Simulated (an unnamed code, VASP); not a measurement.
Two plane-wave programs on Ga3PN2

File POSCAR:

```
Ga3PN2
1.0
    3.3963461500      0.0000000000      0.0000000000
   -1.6981730750      2.9413220459      0.0000000000
    0.0000000000      0.0000000000      8.4453061272
N P Ga
2 1 3
Direct
    0.0000000000      0.0000000000      0.0166058596
    0.3333333333      0.6666666667      0.3154627356
    0.6666666667      0.3333333333      0.6623394877
    0.3333333333      0.6666666667      0.0845341112
    0.6666666667      0.3333333333      0.3852571604
    0.0000000000      0.0000000000      0.7858006454
```

Contents of INCAR.step1:

```
SYSTEM = Ga3PN2
PREC = Accurate
ENCUT = 520
EDIFF = 1E-5
ISMEAR = -1
SIGMA = 0.02
LREAL = .FALSE.
LASPH = .TRUE.
NELM = 100
ALGO = Normal
ISIF = 2
LWAVE = .TRUE.
LCHARG = .FALSE.
GGA = PE
NBANDS = 36
KPAR = 4
```

INCAR.step2

```
SYSTEM = Ga3PN2
PREC = Accurate
ENCUT = 520
EDIFF = 1E-7
ISMEAR = -1
SIGMA = 0.02
LREAL = .FALSE.
LASPH = .TRUE.
NELM = 100
ALGO = Normal
ISIF = 2
LWAVE = .FALSE.
LCHARG = .FALSE.
GGA = PE
LHFCALC = .TRUE.
HFSCREEN = 0.2079
PRECFOCK = Fast
ISTART = 1
NBANDS = 36
KPAR = 4
```

KPOINTS

```
regular mesh
0
G
  6 6 2
  0 0 0
```

Input for the unnamed code:

```yaml
crystal:
  lattice:
    - [3.39634615, 0.0, 0.0]
    - [-1.698173075, 2.9413220459, 0.0]
    - [0.0, 0.0, 8.4453061272]
  atoms:
    - { symbol: "N", position: [0.0, 0.0, 0.0166058596] }
    - { symbol: "N", position: [0.3333333333, 0.6666666667, 0.3154627356] }
    - { symbol: P, position: [0.6666666667, 0.3333333333, 0.6623394877] }
    - { symbol: Ga, position: [0.3333333333, 0.6666666667, 0.0845341112] }
    - { symbol: Ga, position: [0.6666666667, 0.3333333333, 0.3852571604] }
    - { symbol: Ga, position: [0.0, 0.0, 0.7858006454] }
kpoints:
  mp_grid: { grid: [6, 6, 2] }
hamiltonian:
  xc: hse06
scf:
  occupations: { method: fermi_dirac, width: 0.02 }
  n_extra_bands: 5
output:
  forces: true
  stress: true
  eigenvalues: true
  write_density: true
  write_potential: true
  elf: true
  volumetric_format: npy
```

Alike in both runs: task single point; functional HSE06; k mesh 6 × 6 × 2; occupations fermi-dirac, width 0.02 eV; no spin polarisation.

|  | VASP | unnamed code |
| --- | --- | --- |
| version | VASP 6.6.1 | unnamed code |
| potentials or method | VASP PAW PBE potentials, release 64 (N, P, Ga_d) | plane waves, PAW |
| plane-wave cutoff (eV) | 520 | 420 |
| valence electrons in the cell | 54 | 54 |

```csv
,VASP,unnamed code,unnamed code less VASP
pressure (GPa),0.1,0.2,+0.10
"traceless stress, the component that is largest in VASP (GPa)",0.07,0.15,+0.080
rms of the force components (eV/Å),0.019,0.034,+0.0155
```

Atom by atom the forces differ by 0.020 eV/Å (rms over components). The unnamed code's warnings: filled band counts differ across k points, stress exchange threshold loose, stress scf threshold loose.

The k mesh is coarse, so the values compare programs but aren't converged.

How long it took:

|  | unnamed code | VASP |
| --- | --- | --- |
| wall time | 54 s | not given |
| run on | 4 threads | 4 cores (one MPI rank each) |
| processor | Arm Neoverse N1 | AMD EPYC 7R43 (Zen 3) |
| launch command | `dft run input.yaml --threads 4 --pin off --max-ram 4608MiB --backend cpu --events-out ev --progress --plain --runs-dir out` | `mpirun -np 4 vasp_std > vasp.out` |

Each time is that of a single run on a host shared with other jobs, which can slow it. A time includes anything else that the run computed. The unnamed code was a development build. These times show the scale of the cost.
